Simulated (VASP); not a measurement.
# Hf8HO16 (a cell with a defect) in VASP: notebook

The runs below take Hf8HO16 (a cell with a defect) through single point, with PBE, LDA.

Program: VASP 6.6.1. These are calculated values, not measurements. Logs are shortened: lines on timing, memory, paths and dates and some standing lists are left out, and cuts for length are marked.

### 1 The cell of the first run

The cell holds a defect, 25 atoms: a = 7.471 Å, b = 6.784 Å, c = 7.336 Å, α = 63.75°, β = 65.72°, γ = 61.72°.

### 2 Single point, PBE

Contents of INCAR:

```
PREC     = Accurate       # precision mode
ENCUT    = 520            # plane-wave cutoff, eV
EDIFF    = 1E-6           # SCF threshold, eV
ISMEAR   = -1             # smearing method
SIGMA    = 0.01           # smearing width, eV
LREAL    = F              # projectors in reciprocal space
LASPH    = T              # aspherical terms in the spheres
NELM     = 120            # most SCF steps
ALGO     = Normal         # electronic algorithm
ISIF     = 2              # what is computed and relaxed
LWAVE    = F              # write WAVECAR
LCHARG   = F              # write CHGCAR
GGA      = PE             # functional
NELECT   = 178.0        
NBANDS   = 106            # bands
GGA_COMPAT= F
```

Contents of KPOINTS:

```
Automatic mesh
0
Gamma
  1 1 1
```

Contents of POSCAR:

```
Hf8HO16
1.0
   -0.8929106187      5.2124939765      5.2775973300
    4.2687115496      0.0000000000      5.2725637241
    5.1616221682      5.2124939765     -0.0050336059
Hf O H
8 16 1
Direct
    0.4335754710      0.2689773350      0.0198556397
    0.9378948150      0.7637699324      0.5105498439
   -0.0032255163      0.7849025994      0.9461868386
    0.4981394295      0.2543013828      0.4688095008
    0.0736543423      0.2283674669      0.4948393392
    0.5495999800      0.7382910965      0.9848401624
    0.4631627080      0.7419915788      0.5770536927
    0.9782247494      0.2147872280      0.0658227251
    0.1312809867      0.8414903428      0.6119379422
    0.6172885240      0.3546009584      0.1203326995
    0.0947645163      0.4177662571      0.1397733144
    0.6082487279      0.8996144968      0.6532371808
    0.3497639200      0.6626728266      0.9056552722
    0.8539382812      0.1538598159      0.4024016368
    0.4106108714      0.0686407892      0.3326573359
    0.8870486337      0.5811051151      0.8723449905
    0.2938742150      0.0241815729      0.0473135190
    0.7978199906      0.5387387086      0.5388607360
    0.0004623234      0.1349868228      0.8210661581
    0.5654319523      0.6206013681      0.3068621898
    0.1985800779      0.4761046319      0.4495157519
    0.6861376573      0.9708411742      0.9529232443
    0.4433638402      0.3861734714      0.7012929223
    0.9456935090      0.8779811608      0.1983149864
    0.7083723749      0.5343101789      0.3295409405
```

Potentials or basis: VASP PAW PBE potentials, release 64 (Hf_pv, O, H).

Run with:

```console
cat potpaw_PBE.64/Hf_pv/POTCAR potpaw_PBE.64/O/POTCAR potpaw_PBE.64/H/POTCAR > POTCAR
mpirun -np 1 vasp_gam > vasp.out
```

OUTCAR:

```text
PREC = Accurate
   ENCUT = 520
   EDIFF = 1E-6
   ISMEAR = -1
   LREAL = F
   LASPH = T
   NELM = 120
   ISIF = 2
   GGA = PE
   NELECT = 178.0

 ion  position               nearest neighbor table
   1  0.434  0.269  0.020-  15 2.07  23 2.09  22 2.10  10 2.18  11 2.18  17 2.25  13 2.26   6 3.38
                             5 3.41   7 3.43   8 3.46   4 3.47   3 3.49   6 3.56
   2  0.938  0.764  0.511-  24 2.05  21 2.06  18 2.13  12 2.14   9 2.21  14 2.24  16 2.33   5 3.32
                             8 3.37   4 3.40   7 3.44   3 3.47   6 3.49   5 3.69
   3  0.997  0.785  0.946-  22 2.04  24 2.05  19 2.14   9 2.16  11 2.18  16 2.23  13 2.29   8 3.33
                             6 3.39   7 3.40   5 3.41   2 3.47   1 3.49   8 3.63
   4  0.498  0.254  0.469-  21 2.04  23 2.07  12 2.11  10 2.23  14 2.30  15 2.33  20 2.43   5 3.18
                             7 3.32   2 3.40   1 3.47   8 3.57   7 3.60   6 3.65   6 3.86
   5  0.074  0.228  0.495-  19 2.08  21 2.13  18 2.17  15 2.24   9 2.25  11 2.31  14 2.33   4 3.18
                             7 3.21   2 3.32   1 3.41   3 3.41   8 3.55   2 3.69
   6  0.550  0.738  0.985-  17 2.04  12 2.13  13 2.13  22 2.14  16 2.17  20 2.17  10 2.21   7 3.30
                             1 3.38   3 3.39   8 3.48   2 3.49   1 3.56   4 3.65   4 3.86
   7  0.463  0.742  0.577-  13 2.10  15 2.13   9 2.17  18 2.17  12 2.18  20 2.19  23 2.23   5 3.21
                             6 3.30   4 3.32   3 3.40   1 3.43   2 3.44   4 3.60
   8  0.978  0.215  0.066-  19 2.02  17 2.06  24 2.14  14 2.17  16 2.17  11 2.27  10 2.31   3 3.33
                             2 3.37   1 3.46   6 3.48   5 3.55   4 3.57   3 3.63
   9  0.131  0.841  0.612-   3 2.16   7 2.17   2 2.21   5 2.25
  10  0.617  0.355  0.120-   1 2.18   6 2.21   4 2.23   8 2.31
  11  0.095  0.418  0.140-   1 2.18   3 2.18   8 2.27   5 2.31
  12  0.608  0.900  0.653-   4 2.11   6 2.13   2 2.14   7 2.18
  13  0.350  0.663  0.906-   7 2.10   6 2.13   1 2.26   3 2.29
  14  0.854  0.154  0.402-   8 2.17   2 2.24   4 2.30   5 2.33
  15  0.411  0.069  0.333-   1 2.07   7 2.13   5 2.24   4 2.33
  16  0.887  0.581  0.872-   6 2.17   8 2.17   3 2.23   2 2.33
  17  0.294  0.024  0.047-   6 2.04   8 2.06   1 2.25
  18  0.798  0.539  0.539-   2 2.13   5 2.17   7 2.17
  19  0.000  0.135  0.821-   8 2.02   5 2.08   3 2.14
  20  0.565  0.621  0.307-  25 0.99   6 2.17   7 2.19   4 2.43
  21  0.199  0.476  0.450-   4 2.04   2 2.06   5 2.13
  22  0.686  0.971  0.953-   3 2.04   1 2.10   6 2.14
  23  0.443  0.386  0.701-   4 2.07   1 2.09   7 2.23
  24  0.946  0.878  0.198-   3 2.05   2 2.05   8 2.14
  25  0.708  0.534  0.330-  20 0.99

  LATTYP: Found a base centered monoclinic cell.
 ALAT       =    10.3232492453
 B/A-ratio  =     1.0098552990
 C/A-ratio  =     0.6571515134
 COS(beta)  =    -0.6284796799

  Lattice vectors:

 A1 = (  -5.1616221683,   5.2124939765,   0.0050336059)
 A2 = (  -5.1616221682,  -5.2124939765,   0.0050336059)
 A3 = (   4.2687115496,   0.0000000000,   5.2725637241)

Analysis of symmetry for initial positions (statically):
=====================================================================
 Subroutine PRICEL returns:
 Original cell was already a primitive cell.

 Routine SETGRP: Setting up the symmetry group for a
 base centered monoclinic supercell.

 Subroutine GETGRP returns: Found  1 space group operations
 (whereof  1 operations were pure point group operations)
 out of a pool of  4 trial point group operations.

The static configuration has the point symmetry C_1 .

Analysis of symmetry for dynamics (positions and initial velocities):
=====================================================================
 Subroutine PRICEL returns:
 Original cell was already a primitive cell.

 Routine SETGRP: Setting up the symmetry group for a
 base centered monoclinic supercell.

 Subroutine GETGRP returns: Found  1 space group operations
 (whereof  1 operations were pure point group operations)
 out of a pool of  4 trial point group operations.

The dynamic configuration has the point symmetry C_1 .

 Subroutine INISYM returns: Found  1 space group operations
 (whereof  1 operations are pure point group operations),
 and found     1 'primitive' translations

----------------------------------------------------------------------------------------

                                     Primitive cell

  volume of cell :     283.9399

  direct lattice vectors                    reciprocal lattice vectors
    -0.892910619  5.212493977  5.277597330    -0.096792351  0.095923372  0.078363895
     4.268711550  0.000000000  5.272563724     0.096977163 -0.095923372  0.111147536
     5.161622168  5.212493977 -0.005033606     0.096792351  0.095923372 -0.078363895

  length of vectors
     7.471306205  6.783938865  7.335697799     0.157197178  0.175953511  0.157197178

  position of ions in fractional coordinates (direct lattice)
     0.433575471  0.268977335  0.019855640
     0.937894815  0.763769932  0.510549844
     0.996774484  0.784902599  0.946186839
     0.498139430  0.254301383  0.468809501
     0.073654342  0.228367467  0.494839339
     0.549599980  0.738291096  0.984840162
[... 17 lines left out ...]
     0.945693509  0.877981161  0.198314986
     0.708372375  0.534310179  0.329540941

  ion indices of the primitive-cell ions
   primitive index   ion index
                 1           1
                 2           2
                 3           3
                 4           4
                 5           5
                 6           6
[... 17 lines left out ...]
                24          24
                25          25

----------------------------------------------------------------------------------------

 KPOINTS: Automatic mesh

Automatic generation of k-mesh.
 Grid dimensions read from file:
 generate k-points for:    1    1    1

 Generating k-lattice:

  Cartesian coordinates                     Fractional coordinates (reciprocal lattice)
    -0.096792351  0.095923372  0.078363895     1.000000000  0.000000000  0.000000000
     0.096977163 -0.095923372  0.111147536    -0.000000000  1.000000000  0.000000000
     0.096792351  0.095923372 -0.078363895     0.000000000  0.000000000  1.000000000

  Length of vectors
     0.157197178  0.175953511  0.157197178

  Shift w.r.t. Gamma in fractional coordinates (k-lattice)
     0.000000000  0.000000000  0.000000000

 Subroutine IBZKPT returns following result:
 ===========================================

 Found      1 irreducible k-points:

 Following reciprocal coordinates:
            Coordinates               Weight
  0.000000  0.000000  0.000000      1.000000
   k-points           NKPTS =      1   k-points in BZ     NKDIM =      1   number of bands    NBANDS=    106
   number of dos      NEDOS =    301   number of ions     NIONS =     25
   total plane-waves  NPLWV = 156800
   dimension x,y,z NGX =    56 NGY =   50 NGZ =   56
   dimension x,y,z NGXF=   112 NGYF=  100 NGZF=  112
   ions per type =               8  16   1
   NGX,Y,Z   is equivalent  to a cutoff of  12.46, 12.25, 12.69 a.u.
   NGXF,Y,Z  is equivalent  to a cutoff of  24.92, 24.51, 25.38 a.u.
 SYSTEM =  unknown system
   PREC   = accura    normal or accurate (medium, high low for compatibility)
   ISTART =      0    job   : 0-new  1-cont  2-samecut
   ICHARG =      2    charge: 1-file 2-atom 10-const
   ISPIN  =      1    spin polarized calculation?
   LNONCOLLINEAR =      F non collinear calculations
   LSORBIT =      F    spin-orbit coupling
   LASPH  =      T    aspherical Exc in radial PAW
   ENCUT  =  520.0 eV  38.22 Ry    6.18 a.u.  13.89 12.61 13.64*2*pi/ulx,y,z
   NELM   =    120;   NELMIN=  2; NELMDL= -5     # of ELM steps
   EDIFF  = 0.1E-05   stopping-criterion for ELM
   LREAL  =      F    real-space projection
   EDIFFG = 0.1E-04   stopping-criterion for IOM
   NSW    =      0    number of steps for IOM
   IBRION =     -1    ionic relax: 0-MD 1-quasi-New 2-CG
   NFREE  =      0    steps in history (QN), initial steepest desc. (CG)
   ISIF   =      2    stress and relaxation
   ISYM   =      2    0-nonsym 1-usesym 2-fastsym
   POTIM  = 0.5000    time-step for ionic-motion
   TEBEG  =    0.0;   TEEND  =   0.0 temperature during run
   PSTRESS=    0.0 pullay stress
   NELECT =     178.0000    total number of electrons
   NUPDOWN=      -1.0000    fix difference up-down
   EMIN   =  10.00;   EMAX   =-10.00  energy-range for DOS
   EFERMI =   0.00;   METHOD = LEGACY
   ISMEAR =    -1;   SIGMA  =   0.01  broadening in eV -4-tet -1-fermi 0-gaus
   EFERMI_NEDOS =   21; number of points for ismear=-14 and -15
   IALGO  =     38    algorithm
   IMIX   =      4    mixing-type and parameters
     AMIX     =   0.40;   BMIX     =  1.00
     AMIX_MAG =   1.60;   BMIX_MAG =  1.00
  volume/ion in A,a.u.               =      11.36        76.64
  Fermi-wavevector in a.u.,A,eV,Ry     =   1.401112  2.647717 26.709781  1.963114
  Thomas-Fermi vector in A             =   2.524005
   LORBIT       =      0    0 simple, 1 ext, 2 COOP (PROOUT), +10 PAW based schemes
   GGA     = PE    functional components
   LHFCALC =     F    Hartree Fock is set to
   AEXX    =    0.0000 exact exchange contribution
   IVDW    =     0    specifies the selected vdW correction
   LEPSILON=     F    determine dielectric tensor
   LRPA    =     F    only Hartree local field effects (RPA)
 non-spin polarized calculation
  energy-cutoff  :      520.00
  volume of cell :      283.94
 maximum number of plane-waves:      3825
 NGX is ok and might be reduce to    54
   NGX = 27   NGY = 25   NGZ = 27

 number of electron     178.0000003 magnetization

 Free energy of the ion-electron system (eV)
  ---------------------------------------------------
  ext. energy  EPLUGINS =         0.00000000
  ---------------------------------------------------
  free energy    TOTEN  =      -236.89918853 eV

  energy without entropy =     -236.89918853  energy(sigma->0) =     -236.89918853

 E-fermi :   7.0296     XC(G=0): -11.4142

 val. band max:        6.7936932884   @ k =   0.0000   0.0000   0.0000
 cond. band min:       7.2823995144   @ k =   0.0000   0.0000   0.0000
 fundamental gap:      0.4887062260
 Fermi energy:         7.0295649538

 k-point     1 :       0.0000    0.0000    0.0000
  band No.  band energies     occupation
      1     -26.7462      2.00000
      2     -26.6819      2.00000
      3     -26.6268      2.00000
      4     -26.5640      2.00000
      5     -26.5226      2.00000
      6     -26.4216      2.00000
[... 93 lines left out ...]
    100       8.6993      0.00000
    101       8.8304      0.00000
 [bands above 101 left out]

------------------------ aborting loop because EDIFF is reached ----------------------------------------

  FORCE on cell =-STRESS in cart. coord.  units (eV):
  Direction    XX          YY          ZZ          XY          YZ          ZX
  --------------------------------------------------------------------------------------
  -------------------------------------------------------------------------------------
  Total        8.0771560     11.4367424      3.3511671      4.6728299     -0.8598092     -2.8127064
  in kB       45.5766803     64.5336990     18.9095111     26.3672106     -4.8516149    -15.8711584
  external PRESSURE =      43.0066301 kB  Pullay stress =       0.0000000 kB

 VOLUME and BASIS-vectors are now :
 -----------------------------------------------------------------------------
  energy-cutoff  :      520.00
  volume of cell :      283.94
      direct lattice vectors                 reciprocal lattice vectors
    -0.892910619  5.212493977  5.277597330    -0.096792351  0.095923372  0.078363895
     4.268711550  0.000000000  5.272563724     0.096977163 -0.095923372  0.111147536
     5.161622168  5.212493977 -0.005033606     0.096792351  0.095923372 -0.078363895

 POSITION                                       TOTAL-FORCE (eV/Angst)
 -----------------------------------------------------------------------------------
      0.86353      2.36351      3.70634         0.226324     -0.101636      0.158087
      5.05812      7.55001      8.97429        -0.092829      0.010949     -0.269549
      7.34435     10.12767      9.39426        -0.067165     -0.000791      0.050604
      3.06056      5.04022      3.96744         0.114489     -0.141667     -0.063494
      3.46324      2.96327      1.59031         0.335902      0.761596      0.209689
      7.74418      7.99826      6.78830        -0.167631      0.106753      0.167436
[... 17 lines left out ...]
      3.92706      5.96314      9.61920         0.262597      0.170725     -0.372763
      3.34927      5.41012      6.55403        -0.012930      0.099090      0.018902
 -----------------------------------------------------------------------------------
    total drift:                                0.000532      0.000796     -0.000613

  FREE ENERGIE OF THE ION-ELECTRON SYSTEM (eV)
  ---------------------------------------------------
  free  energy   TOTEN  =      -236.8991885284 eV

  energy  without entropy=     -236.8991885284  energy(sigma->0) =     -236.89918853
```

Wall time 70 s (1 thread of Intel Xeon 8481C, shared host); peak memory 0.38 GiB.

What came out:

```
Free energy   : -236.8992 eV
Largest force : 0.858 eV/Å
```

Forces in eV/Å, atoms in the order of the input:
```
Hf   0.226 -0.102  0.158
Hf  -0.093  0.011 -0.270
Hf  -0.067 -0.001  0.051
Hf   0.114 -0.142 -0.063
Hf   0.336  0.762  0.210
Hf  -0.168  0.107  0.167
Hf   0.462  0.134  0.109
Hf  -0.063  0.005  0.048
O    0.026 -0.098  0.146
O    0.085 -0.020 -0.050
O   -0.049  0.339 -0.026
O   -0.259 -0.109 -0.006
O   -0.133 -0.117 -0.009
O   -0.330 -0.125  0.061
O   -0.144 -0.055 -0.220
O    0.103 -0.253  0.218
O    0.053  0.118 -0.194
O    0.058  0.000 -0.031
O   -0.067 -0.283 -0.026
O    0.001 -0.334  0.032
O   -0.103 -0.114  0.140
O   -0.161 -0.082  0.147
O   -0.079  0.087 -0.239
O    0.263  0.171 -0.373
H   -0.013  0.099  0.019
```

Caveat: the k points lie up to 1.11 Å⁻¹ apart, too coarse for converged energies, forces and pressures; the cell carries a net charge on a neutralising background, which shifts energy and pressure; the cell is charged against a uniform background, so pressure and absolute levels hang on convention; spin-orbit coupling is left out, which moves the levels of the heavy elements.

### 3 Single point, LDA

Contents of INCAR:

```
  ALGO = Normal
  EDIFF = 1E-6
  ENCUT = 520
  GGA = CA
  GGA_COMPAT = F
  ISIF = 2
  ISMEAR = -1
  LASPH = T
  LCHARG = F
  LREAL = F
  LWAVE = F
  NBANDS = 106
  NELECT = 178.0
  NELM = 120
  PREC = Accurate
  SIGMA = 0.01
```

Contents of KPOINTS:

```
Automatic mesh
0
Gamma
  1 1 1
  0.25 0.25 0.25
```

POSCAR is that of step 2.

Potentials or basis: VASP PAW LDA potentials, release 64 (Hf_pv, O, H).

Run with:

```console
cat potpaw_LDA.64/Hf_pv/POTCAR potpaw_LDA.64/O/POTCAR potpaw_LDA.64/H/POTCAR > POTCAR
mpirun -np 1 vasp_std > vasp.out
```

It took 2.6 min on 1 thread of Intel Xeon (Emerald Rapids), shared host; peak memory 0.33 GiB.

Results (log left out):

| Quantity | Value |
| --- | --- |
| Free energy | -259.2898 eV |
| Largest force | 0.698 eV/Å |

Forces in eV/Å, atoms in the order of the input:
```
Hf  -0.074 -0.049  0.086
Hf   0.001 -0.113 -0.161
Hf   0.093 -0.026  0.152
Hf   0.041 -0.108  0.214
Hf   0.340  0.127  0.120
Hf   0.043  0.074  0.059
Hf  -0.129  0.217 -0.003
Hf  -0.072 -0.035 -0.169
O    0.109 -0.078  0.063
O    0.160  0.101 -0.030
O   -0.206  0.091  0.013
O   -0.329 -0.163  0.136
O    0.004 -0.083 -0.076
O   -0.325 -0.051  0.036
O    0.431 -0.006 -0.111
O    0.180 -0.043  0.112
O   -0.025  0.016  0.149
O   -0.025  0.004  0.175
O   -0.158  0.074 -0.046
O    0.166 -0.618 -0.279
O    0.008 -0.087 -0.383
O   -0.048 -0.005 -0.205
O   -0.100  0.101 -0.085
O    0.083  0.135  0.063
H   -0.168  0.529  0.173
```

Levels at points of the mesh, in eV from the Fermi level:
```
           k point  band 87  band 88  band 89  band 90  band 91  band 92
(0.25, 0.25, 0.25)    -4.46    -4.09    -0.38     0.34     0.43     0.60
```

Caveat: the k points lie up to 0.55 Å⁻¹ apart; the cell carries a net charge on a neutralising background, which shifts energy and pressure; the cell is charged against a uniform background, so pressure and absolute levels hang on convention; spin-orbit coupling is left out, which moves the levels of the heavy elements.

[end of part 1 of 2]
